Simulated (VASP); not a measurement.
# Al4O5 (P1) in VASP: single point with PBE

Aim: the single point of Al4O5 with PBE.

Everything below comes from runs of VASP 6.6.1. Logs are shortened: lines on timing, memory, paths and dates and some standing lists are left out, and cuts for length are marked.

### Step 1. The cell of the first run

The typed cell holds 72 atoms: a = 9.284 Å, b = 9.284 Å, c = 9.284 Å, α = 90.00°, β = 90.00°, γ = 90.00°.

### Step 2. Single point, PBE

INCAR reads:

```
PREC = Accurate ; ENCUT = 600
EDIFF = 1E-6 ; ISMEAR = 0
SIGMA = 0.1 ; LREAL = Auto
LASPH = True ; NELM = 120
ALGO = Normal ; ISIF = 2
LWAVE = False ; LCHARG = False
GGA = PE ; ISYM = 0
NBANDS = 210 ; GGA_COMPAT = False
```

KPOINTS reads:

```
regular mesh
0
Gamma
  1 1 1
```

POSCAR reads:

```
Al4O5
1.0
    9.2837100000      0.0000000000      0.0000000000
    0.0000000000      9.2837100000      0.0000000000
    0.0000000000      0.0000000000      9.2837100000
Al O
32 40
Direct
    0.2092526088      0.1559473191      0.5866040223
    0.7061840314      0.0632741051      0.3578502362
    0.4432749760     -0.0383218323      0.5762762252
    0.1125568564      0.4880635754      0.5461821721
    0.2120954373      0.2871604233      0.8409667596
    0.4557411973     -0.0836701440      0.2651935309
    1.1290859026      0.2271991954      0.3203990944
    0.9030120084      0.6605255565      0.6792747031
    0.7563254448      0.0913535383      0.6942958404
    0.1507912378      0.8665561320      0.7465097931
    0.5415327608      0.7836202130     -0.0235429173
    0.7084586259      1.0488335881      0.0318824310
    0.3409070310      0.6312932295      0.4060424388
    0.7919188913      0.3499658139      0.4900431481
    0.2261424841      0.4685296394      0.1548351280
    0.6685343040      0.5702728817      0.8457988623
    0.4800772815      0.1435788969     -0.1102832552
    0.1031611166      0.5987514039      0.9185136307
    0.4755428818      0.2747415592      0.3161775151
    0.9245825048      0.3340278409      0.8292629800
    0.8990531985      0.8396654103      0.9093333203
    0.1746198077      1.0345725805      1.0392495081
    0.5822313457      0.5903179659      0.2382801240
    0.9056460709      0.2391794003      0.1497019667
    0.9011846860      0.8566457157      0.4916854348
   -0.0247457120      0.5594024138      0.2829688689
    0.3819516250      0.6440850232      0.7359450489
    0.4792883606      0.2792008971      0.6334065480
   -0.1335800548      0.8023466444      0.1664137921
    0.6462549695      0.7299087698      0.5430609276
    0.1653115213     -0.0972023331      0.3287900450
    0.6522783548      0.3117440412      1.0304778253
    0.5361956387      0.1036036098      0.2520596789
   -0.1812898160      0.2275476860      1.3369177147
   -0.0878378571      0.5018175314      0.4724138744
    0.3744822848      0.5699553563      0.2250580849
    0.8189869284      0.0251235712      0.5265450489
    0.0783459454      0.9523225934     -0.1029618497
    0.8215305439      0.2718149370      0.6707780267
    0.5418616750     -0.2276546062      0.1650843011
    0.5436945324      0.6228057281      0.4236555952
    0.0574710107      0.1181420986      0.1635300103
    0.4859362653      0.6104611050     -0.1054512179
    0.5316757832      0.9713184810     -0.0322695608
    1.0805204764      0.6118957189      1.1104503893
    0.3881958140      0.1609044275      0.4973115224
    0.5881365873      0.3975702711      0.1908247039
    0.5603815464      1.0914413138      0.6983472062
    0.1295006917      0.0593374730      0.4285984840
    0.0246333670      0.5091257124      0.7341664766
    0.1236047104      0.3067077601      0.4992721860
    0.7644576346      0.4266981028      0.9193533082
    0.4944693610      0.7868517137      0.6633430662
    0.7158955134      0.7396431312      0.9189928764
    0.7930087755      0.6286500319      0.2284207523
    0.5800776622     -0.0774659772      0.4364843355
    0.1484191141      0.5840805247      0.3803548715
    0.5958968309      0.3260689467      0.4792377914
    0.3277342515      0.8312174391      0.4092497202
    0.2329653242      0.7165924246      0.8299004937
    0.2753140413     -0.0639443901      0.1708448747
    0.2976966887      0.1517749589     -0.0473338201
    0.7183873643      0.5823828822      0.6659408319
    0.8035115100      0.0138456585      0.8597065856
    0.2755346486     -0.0145691598      0.6720257249
    0.2951391115      0.3021370344      0.2500268632
    0.2254230710      0.4448955606     -0.0447984283
    1.0474587674     -0.2070179650      0.6013415248
    1.0283972471      0.3764246741      1.2229753635
    0.7660535186     -0.0345840572      0.2015834107
    0.9891853872      0.8223702647      0.3205731644
    0.3045389784      0.5503123481      0.5894482423
```

Potentials or basis: VASP PAW PBE potentials, release 64 (Al, O).

Run with:

```console
> cat potpaw_PBE.64/Al/POTCAR potpaw_PBE.64/O/POTCAR > POTCAR
> mpirun -np 1 vasp_gam > vasp.out
```

OUTCAR:

```text
PREC = Accurate
   ENCUT = 600
   EDIFF = 1E-6
   ISMEAR = 0
   LREAL = Auto
   LASPH = True
   NELM = 120
   ISIF = 2
   GGA = PE
   ISYM = 0

 ion  position               nearest neighbor table
   1  0.209  0.156  0.587-  51 1.80  46 1.86  49 1.87  65 1.87   5 2.66   7 2.66  28 2.79   3 2.83
                            10 3.12   4 3.23
   2  0.706  0.063  0.358-  70 1.80  34 1.86  33 1.90  56 1.90  37 1.92   6 2.83  25 2.92  19 2.93
                            12 3.03  14 3.04  24 3.14   9 3.17   3 3.31  29 3.35
   3  0.443  0.962  0.576-  65 1.81  56 1.85  53 1.87  48 1.98  46 2.05  59 2.24   1 2.83  30 2.88
                             6 2.92  28 3.01  10 3.26   2 3.31   9 3.33  27 3.35
   4  0.113  0.488  0.546-  51 1.74  57 1.81  72 1.92  50 1.94  35 1.99   8 2.81  13 2.82  26 2.83
                             7 3.21   1 3.23  14 3.28
   5  0.212  0.287  0.841-  67 1.81  62 1.81   1 2.66  20 2.71  17 2.86  22 3.00  28 3.14  18 3.15

   6  0.456  0.916  0.265-  40 1.81  33 1.90  61 1.90  59 1.96  56 1.97  31 2.76   2 2.83   3 2.92
                            11 3.06  13 3.14  23 3.26
   7  0.129  0.227  0.320-  66 1.81  51 1.82  49 1.85  42 1.89  69 1.90  24 2.61   1 2.66  15 2.86
                            31 3.03  22 3.19   4 3.21  19 3.25
   8  0.903  0.661  0.679-  63 1.87  50 1.87  68 1.96  35 2.42  25 2.52  21 2.71  30 2.77  16 2.80
                             4 2.81  18 2.95  10 3.06  20 3.34
   9  0.756  0.091  0.694-  64 1.75  37 1.77  39 1.79  48 1.82  20 3.01  14 3.08  28 3.16   2 3.17
                            25 3.18  17 3.18  12 3.19   3 3.33  21 3.35
  10  0.151  0.867  0.747-  65 1.74  38 1.74  60 1.77  68 1.79  21 2.79  27 2.98  18 2.99   8 3.06
                             1 3.12  22 3.14   3 3.26  25 3.31
  11  0.542  0.784  0.976-  44 1.75  54 1.75  40 1.75  43 1.85  16 2.60  12 2.95  27 2.98  23 3.04
                             6 3.06
  12  0.708  0.049  0.032-  70 1.84  64 1.85  44 1.89  32 2.50  33 2.64  17 2.65  24 2.77  21 2.86
                            11 2.95  29 2.99   2 3.03   9 3.19
  13  0.341  0.631  0.406-  36 1.80  57 1.86  59 1.86  41 1.89  72 1.89  23 2.75   4 2.82  15 2.98
                            31 3.09  27 3.09   6 3.14  30 3.24
  14  0.792  0.350  0.490-  35 1.81  58 1.84  34 1.84  39 1.85   2 3.04   9 3.08  26 3.22  28 3.26
                             4 3.28
  15  0.226  0.469  0.155-  36 1.79  67 1.87  66 1.89  45 1.94  69 2.12  57 2.46  26 2.75  18 2.75
                             7 2.86  13 2.98  19 3.29
  16  0.669  0.570  0.846-  63 1.74  52 1.74  54 1.77  43 1.79  11 2.60   8 2.80  27 2.93  32 2.95
                            30 3.18  20 3.24  21 3.34
  17  0.480  0.144  0.890-  62 1.79  44 1.82  48 1.99  32 2.59  12 2.65  28 2.69   5 2.86   9 3.18
                            22 3.32
  18  0.103  0.599  0.919-  45 1.80  60 1.82  67 1.86  50 2.04  15 2.75  21 2.93   8 2.95  10 2.99
[... 55 lines left out ...]
  59  0.328  0.831  0.409-  31 1.81  13 1.86   6 1.96   3 2.24
  60  0.233  0.717  0.830-  10 1.77  27 1.77  18 1.82
  61  0.275  0.936  0.171-  22 1.79  31 1.81   6 1.90
  62  0.298  0.152  0.953-  22 1.77  17 1.79   5 1.81
  63  0.718  0.582  0.666-  16 1.74   8 1.87  30 1.90
  64  0.804  0.014  0.860-   9 1.75  12 1.85  21 1.90
  65  0.276  0.985  0.672-  10 1.74   3 1.81   1 1.87
  66  0.295  0.302  0.250-  19 1.80   7 1.81  15 1.89
  67  0.225  0.445  0.955-   5 1.81  18 1.86  15 1.87
  68  0.047  0.793  0.601-  10 1.79  25 1.80   8 1.96
[... 239 lines left out ...]
  volume/ion in A,a.u.               =      11.11        74.99
  Fermi-wavevector in a.u.,A,eV,Ry     =   1.225932  2.316675 20.448320  1.502909
  Thomas-Fermi vector in A             =   2.360952
   LORBIT       =      0    0 simple, 1 ext, 2 COOP (PROOUT), +10 PAW based schemes
   GGA     = PE    functional components
   LHFCALC =     F    Hartree Fock is set to
   AEXX    =    0.0000 exact exchange contribution
   IVDW    =     0    specifies the selected vdW correction
   LEPSILON=     F    determine dielectric tensor
   LRPA    =     F    only Hartree local field effects (RPA)
 non-spin polarized calculation
 Gauss-broadening in eV      SIGMA  =   0.10
  energy-cutoff  :      600.00
  volume of cell :      800.14
 maximum number of plane-waves:     13373
 NGX is ok and might be reduce to    80

 number of electron     335.9999994 magnetization

 Free energy of the ion-electron system (eV)
  ---------------------------------------------------
  ext. energy  EPLUGINS =         0.00000000
  ---------------------------------------------------
  free energy    TOTEN  =      -499.15342912 eV

  energy without entropy =     -499.15342912  energy(sigma->0) =     -499.15342912

 E-fermi :   7.2513     XC(G=0): -10.3298

 val. band max:        6.7412700100   @ k =   0.0000   0.0000   0.0000
 cond. band min:       8.3245990537   @ k =   0.0000   0.0000   0.0000
 fundamental gap:      1.5833290437
 Fermi energy:         7.2513128482

 k-point     1 :       0.0000    0.0000    0.0000
  band No.  band energies     occupation
      1     -14.6772      2.00000
      2     -14.3005      2.00000
      3     -14.2227      2.00000
      4     -14.1111      2.00000
      5     -14.0094      2.00000
      6     -13.9621      2.00000
[... 172 lines left out ...]
    179      10.3195      0.00000
    180      10.4577      0.00000
 [bands above 180 left out]

------------------------ aborting loop because EDIFF is reached ----------------------------------------

  FORCE on cell =-STRESS in cart. coord.  units (eV):
  Direction    XX          YY          ZZ          XY          YZ          ZX
  --------------------------------------------------------------------------------------
  -------------------------------------------------------------------------------------
  Total       14.3920744     24.7780588     11.6838987    -14.8254879     -8.5284593     -1.3328381
  in kB       28.8183613     49.6150192     23.3955720    -29.6862184    -17.0771923     -2.6688445
  external PRESSURE =      33.9429842 kB  Pullay stress =       0.0000000 kB

 VOLUME and BASIS-vectors are now :
 -----------------------------------------------------------------------------
  energy-cutoff  :      600.00
  volume of cell :      800.14
      direct lattice vectors                 reciprocal lattice vectors
     9.283710000  0.000000000  0.000000000     0.107715558  0.000000000  0.000000000
     0.000000000  9.283710000  0.000000000     0.000000000  0.107715558  0.000000000
     0.000000000  0.000000000  9.283710000     0.000000000  0.000000000  0.107715558

 POSITION                                       TOTAL-FORCE (eV/Angst)
 -----------------------------------------------------------------------------------
      1.94264      1.44777      5.44586        -0.008092      0.000171      0.008909
      6.55601      0.58742      3.32218         0.020122     -0.001815      0.000062
      4.11524      8.92794      5.34998         0.013660      0.013832      0.012474
      1.04495      4.53104      5.07060        -0.005894     -0.025991      0.019080
      1.96903      2.66591      7.80729         0.004749     -0.000268      0.014797
      4.23097      8.50694      2.46198         0.013745     -0.008146     -0.039345
[... 64 lines left out ...]
      9.18331      7.63465      2.97611        -0.006356      0.002678     -0.009780
      2.82725      5.10894      5.47227         0.008915     -0.005994      0.020525
 -----------------------------------------------------------------------------------
    total drift:                               -0.018685     -0.003665      0.002291

  FREE ENERGIE OF THE ION-ELECTRON SYSTEM (eV)
  ---------------------------------------------------
  free  energy   TOTEN  =      -499.1534291159 eV

  energy  without entropy=     -499.1534291159  energy(sigma->0) =     -499.15342912
```

It took 6.8 min on 1 thread of Oxide Virtual Turin-like, shared host; peak memory 0.9 GiB.

What came out:

* Free energy: -499.1534 eV
* Pressure: 3.4 GPa
* Largest force: 0.059 eV/Å
* Band gap on the k mesh: 1.58 eV

Forces in eV/Å, atoms in the order of the input:
```
Al  -0.008  0.000  0.009
Al   0.020 -0.002  0.000
Al   0.014  0.014  0.012
Al  -0.006 -0.026  0.019
Al   0.005  0.000  0.015
Al   0.014 -0.008 -0.039
Al   0.014 -0.021 -0.012
Al   0.015 -0.013 -0.011
Al  -0.004  0.024  0.007
Al   0.035  0.000 -0.048
Al  -0.015  0.015  0.008
Al   0.024 -0.023 -0.007
Al   0.011  0.021  0.003
Al  -0.019 -0.003  0.002
Al   0.006  0.012 -0.007
Al   0.017 -0.013  0.031
Al  -0.030 -0.017  0.028
Al   0.002  0.017 -0.012
Al   0.001  0.018  0.010
Al   0.009  0.005 -0.005
Al  -0.005  0.007  0.045
Al   0.027  0.009 -0.005
Al   0.016 -0.001 -0.008
Al  -0.007 -0.002  0.016
Al   0.005 -0.031  0.001
Al   0.010  0.001  0.000
Al   0.003 -0.003  0.013
Al   0.005  0.001  0.006
Al   0.016  0.022 -0.036
Al  -0.002  0.004  0.002
Al  -0.013 -0.014  0.012
Al  -0.011  0.002 -0.002
O   -0.011 -0.014  0.021
O   -0.005  0.006  0.006
O   -0.005  0.017  0.003
O    0.003 -0.023 -0.006
O   -0.010  0.006 -0.008
O   -0.013 -0.013  0.015
O   -0.008 -0.001 -0.017
O   -0.011 -0.001  0.014
O   -0.002  0.007 -0.007
O    0.004 -0.005  0.001
O   -0.013  0.002 -0.018
O    0.011  0.015 -0.017
O   -0.005 -0.004 -0.006
O    0.008  0.001 -0.016
O   -0.002  0.006  0.002
O   -0.002 -0.003 -0.002
O   -0.006 -0.014 -0.003
O    0.009 -0.015  0.003
O   -0.012  0.043  0.002
O    0.001 -0.025  0.011
O   -0.001  0.008  0.001
O    0.033 -0.005 -0.017
O   -0.022 -0.007  0.008
O    0.006 -0.008 -0.001
O   -0.006  0.012 -0.011
O    0.008 -0.004 -0.008
O   -0.012 -0.004  0.013
O   -0.020  0.005 -0.013
O   -0.008  0.005  0.004
O    0.004  0.002 -0.027
O   -0.012  0.001 -0.037
O   -0.004 -0.018 -0.007
O   -0.012 -0.016  0.009
O   -0.017  0.008 -0.005
O   -0.016  0.000  0.015
O   -0.002  0.009  0.036
O    0.006  0.023 -0.001
O   -0.008  0.010  0.008
O   -0.006  0.003 -0.010
O    0.009 -0.006  0.021
```

Caveat: the k points lie up to 0.68 Å⁻¹ apart.
